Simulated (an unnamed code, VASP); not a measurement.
One calculation of Au, two programs

```
Au
1.0
     2.23693   -2.08026    0.00000
     2.23693    2.08026    0.00000
     0.00000    0.00000    7.57978
Au
4
Direct
  0.75002 0.24998 0.12500
  0.74998 0.25002 0.62500
  0.24998 0.75002 0.87500
  0.25002 0.74998 0.37500
```

Alike in both runs: functional r2SCAN; k mesh 6 × 6 × 2; occupations gaussian, width 0.1 eV; no spin polarisation.

The unnamed code relaxed the structure, and its values are those at the end. VASP's run is a single point on that final structure, the one shown.

|  | VASP | unnamed code |
| --- | --- | --- |
| version | VASP 6.6.1 | unnamed code |
| potentials or method | VASP PAW PBE potentials, release 64 (Au) | scalar-relativistic, plane waves, PAW |
| plane-wave cutoff (eV) | 520 | 500 |
| valence electrons in the cell | 44 | 76 |

VASP gave:

```
gap on the k mesh at the Fermi level (eV) : none
pressure (GPa)                            : 0.1
```

Question: What did the unnamed code give for the same quantities?

Answer: gap on the k mesh at the Fermi level (eV): none; pressure (GPa): -0.1.

VASP's potentials were made for PBE, not for r2SCAN. A gap of «none» marks a metal or a gap that the smearing closes. VASP's potentials hold 44 valence electrons a cell and the unnamed code's 76, so a difference there can come from the potentials and not from the codes.

The k mesh is coarse, so the values compare programs but aren't converged. Spin-orbit coupling is off throughout.
